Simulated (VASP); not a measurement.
Runs of VASP 6.6.1 on Y. The structure is that of space group Fd-3m (No. 227), or close to it. The cells are those of the table. This isn't the form of Y at room conditions, which is hcp.

| cell | k mesh | gap on the mesh (eV) | pressure (GPa) | moment (μB) |
| --- | --- | --- | --- | --- |
| a = 4.985 Å, angles 60.0°, 2 atoms | 13 × 13 × 13 | none | 0.0 | 0.00 |
| a = 5.177 Å, angles 60.0°, 2 atoms | 9 × 9 × 9 | none | (a) | 0.00 |
| a = 5.051 Å, angles 60.0°, 2 atoms | 13 × 13 × 13 | none | -0.3 | 0.00 |
| a = 5.115 Å, angles 60.0°, 2 atoms | 9 × 9 × 9 | none | -0.5 | 0.00 |

Alike in all rows: task single point; level PBE; potentials or basis VASP PAW PBE potentials, release 64 (Y_sv); spin collinear; cutoff (eV) 520; smearing fermi-dirac 0.05 eV.

Problem. Estimate the missing entries.

Solution. (a) -0.6.

A k mesh can miss the band edges, and the runs leave out spin-orbit coupling on Y.

A gap of «none» marks levels without a gap at the run's occupations.

Timing: 4 timed runs behind this (PBE single point; inputs of 2 atoms) needed 4.2 to 14 min of wall time each, on one MPI rank of Intel Xeon 8259CL or Intel Xeon Platinum 8488C (Sapphire Rapids). Launch command: `mpirun -np 1 vasp_std > vasp.out`. The hosts were shared, so the times are rough.
